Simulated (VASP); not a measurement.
Set up this calculation in VASP 6.6.1, as the native input.

```yaml
Task: single point
Functional: PBE
Potentials_or_basis: VASP PAW PBE potentials, release 64 (Sc_sv, H)
Cutoff: 400 eV
k_mesh: 10 × 10 × 10
Occupations: fermi-dirac, width 0.1 eV
Spin: no spin polarisation
Dipole_correction: no
k_mesh_for_the_DOS: 15 × 15 × 15
Occupations_for_the_DOS: tetrahedron
Further_INCAR_settings: ALGO = Normal; EDIFF = 1e-06; NBANDS = 15
```

The system is ScH3.

```xyz
4
Lattice="3.2825 0.0000 0.0000 0.0000 3.2825 0.0000 0.0000 0.0000 3.2825" Properties=species:S:1:pos:R:3 pbc="T T T"
Sc    0.0000    0.0000    0.0000
H     0.0000    1.6412    1.6412
H     1.6412    0.0000    1.6412
H     1.6412    1.6412    0.0000
```

These files were run (other wordings do the same):

POSCAR

```
ScH3
1.0
    3.2824830000      0.0000000000      0.0000000000
    0.0000000000      3.2824830000      0.0000000000
    0.0000000000      0.0000000000      3.2824830000
Sc H
1 3
Direct
    0.0000000000      0.0000000000      0.0000000000
    0.0000000000      0.5000000000      0.5000000000
    0.5000000000      0.0000000000      0.5000000000
    0.5000000000      0.5000000000      0.0000000000
```

INCAR.step1

```
SYSTEM = ScH3
ALGO = Normal
EDIFF = 1E-6
ENCUT = 400
GGA = PE
GGA_COMPAT = .FALSE.
ISIF = 2
ISMEAR = -1
LASPH = .TRUE.
LCHARG = .TRUE.
LMAXMIX = 4
LORBIT = 11
LREAL = .FALSE.
LWAVE = .FALSE.
NBANDS = 15
NEDOS = 2001
NELM = 120
PREC = Accurate
SIGMA = 0.1
```

KPOINTS.step1

```
k-points
0
G
  10 10 10
  0 0 0
```

INCAR.step2

```
SYSTEM = ScH3
ALGO = Normal
EDIFF = 1E-6
ENCUT = 400
GGA = PE
GGA_COMPAT = .FALSE.
ICHARG = 11
ISIF = 2
ISMEAR = -5
LASPH = .TRUE.
LCHARG = .FALSE.
LMAXMIX = 4
LORBIT = 11
LREAL = .FALSE.
LWAVE = .FALSE.
NBANDS = 15
NEDOS = 1001
NELM = 120
PREC = Accurate
SIGMA = 0.1
```

KPOINTS.step2

```
k-points
0
G
  15 15 15
  0 0 0
```

Potentials or basis: VASP PAW PBE potentials, release 64 (Sc_sv, H).

Run with:

```console
$ cat potpaw_PBE.64/Sc_sv/POTCAR potpaw_PBE.64/H/POTCAR > POTCAR
$ cp INCAR.step1 INCAR
$ cp KPOINTS.step1 KPOINTS
$ mpirun -np 1 vasp_std > vasp.out
$ cp INCAR.step2 INCAR
$ cp KPOINTS.step2 KPOINTS
$ mpirun -np 1 vasp_std > vasp.out
```

Results of the run:

- Valence electrons inside the program's atomic spheres: Sc 9.22; H 0.50

It took 48 s on 1 thread of Intel Xeon 8481C (shared host), peak memory 0.16 GiB.
